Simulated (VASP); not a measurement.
Input of a VASP 6.6.1 run:

File INCAR:

```
PREC = Accurate
ENCUT = 520
EDIFF = 1E-6
ISMEAR = -1
SIGMA = 0.1
LREAL = F
LASPH = T
NELM = 80
ALGO = Normal
ISIF = 2
LWAVE = F
LCHARG = F
GGA = PE
IBRION = 2
NSW = 45
EDIFFG = -0.08
KPAR = 4
```

The input KPOINTS:

```
regular mesh
0
Gamma
  3 2 3
```

The input POSCAR:

```
Zr12C
1.0
    6.4600000000      0.0000000000      0.0000000000
   -4.8450000000      8.3917860000      0.0000000000
    0.0000000000      0.0000000000      5.1453900000
Zr C
12 1
Direct
    0.0000000000      0.0000000000      0.0000000000
    0.1666667000      0.2222222000      0.5000000000
    0.0000000000      0.3333333000      0.0000000000
    0.1666667000      0.5555556000      0.5000000000
    0.0000000000      0.6666667000      0.0000000000
    0.1666667000      0.8888889000      0.5000000000
    0.5000000000      0.0000000000      0.0000000000
    0.6666667000      0.2222222000      0.5000000000
    0.5000000000      0.3333333000      0.0000000000
    0.6666667000      0.5555556000      0.5000000000
    0.5000000000      0.6666667000      0.0000000000
    0.6666667000      0.8888889000      0.5000000000
    0.3345332000      0.7792371000      0.2493641000
```

Potentials or basis: VASP PAW PBE potentials, release 64 (Zr_sv, C).

Command:

```sh
$ cat potpaw_PBE.64/Zr_sv/POTCAR potpaw_PBE.64/C/POTCAR > POTCAR
$ mpirun -np 4 vasp_std > vasp.out
```

Problem. Predict the band gap on the k mesh.

Solution. Zero (bands 74 and 75 overlap by 0.29 eV).

Problem. Estimate the energy gained by relaxing.

Solution. 2.5 meV/atom.

Forces in eV/Å, atoms in the order of the input:
```
Zr   0.009  0.051 -0.020
Zr   0.012  0.026  0.007
Zr   0.013 -0.008 -0.036
Zr   0.006 -0.047 -0.004
Zr  -0.034 -0.013 -0.020
Zr  -0.037  0.017  0.003
Zr  -0.004  0.031  0.023
Zr  -0.013  0.008  0.032
Zr  -0.012 -0.021 -0.007
Zr  -0.010 -0.049  0.022
Zr   0.042 -0.013 -0.009
Zr   0.030  0.016  0.012
C   -0.001  0.003 -0.003
```

Caveat: the k points lie up to 0.41 Å⁻¹ apart; the relaxation stopped at a loose force limit of 0.08 eV/Å, so its end isn't a converged minimum.

The PBE relaxation behind this (13 atoms in its input) took 3 min of wall time on 4 MPI ranks of Intel Xeon 6975P-C (Granite Rapids). The host was shared, so the time is rough.
